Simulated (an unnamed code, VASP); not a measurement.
Two plane-wave programs on MgSn2O3

```
Mg Sn O
1.0
     5.17425    0.00000    0.00000
    -2.58712    4.48103    0.00000
     0.00000    0.00000    4.20702
Mg Sn O
1 2 3
Direct
  0.00000 0.00000 0.00000
  0.33333 0.66667 0.00000
  0.66667 0.33333 0.00000
  0.50000 0.00000 0.50000
  0.00000 0.50000 0.50000
  0.50000 0.50000 0.50000
```

Change from the starting cell: species swapped into the CeCo3Cu2 type (P6/mmm, No. 191).

Alike in both runs: task single point; functional PBE; k mesh 6 × 6 × 4; occupations gaussian, width 0.1 eV; no spin polarisation.

```csv
,VASP,unnamed code
version,VASP 6.6.1,unnamed code
potentials or method,"VASP PAW PBE potentials, release 64 (Mg, Sn_d, O)","scalar-relativistic, plane waves, PAW"
plane-wave cutoff (eV),520,420
valence electrons in the cell,48,56
```

```csv
,VASP,unnamed code,unnamed code less VASP
gap on the k mesh at the Fermi level (eV),none,none,-
pressure (GPa),-1.2,-1.1,+0.08
"traceless stress, the component that is largest in VASP (GPa)",-22.81,-22.97,-0.164
```

A gap of «none» marks a metal or a gap that the smearing closes. The functional is the same, so the differences come from potentials, cutoffs and numerics. VASP's potentials hold 48 valence electrons a cell and the unnamed code's 56, so a difference there can come from the potentials and not from the codes.

The k mesh is coarse, so the values compare programs but aren't converged.

Run times:

- unnamed code: 3.9 s of wall time on 1 thread of an Arm Neoverse V1, started by `dft run input.yaml --threads 1 --pin off --max-ram 2560MiB --backend cpu --events-out ev --progress --plain --runs-dir out`.

Each run was timed once on a shared host, so it is rough. A run may also have computed things that aren't shown. The unnamed code was a development build. These times show the scale of the cost.
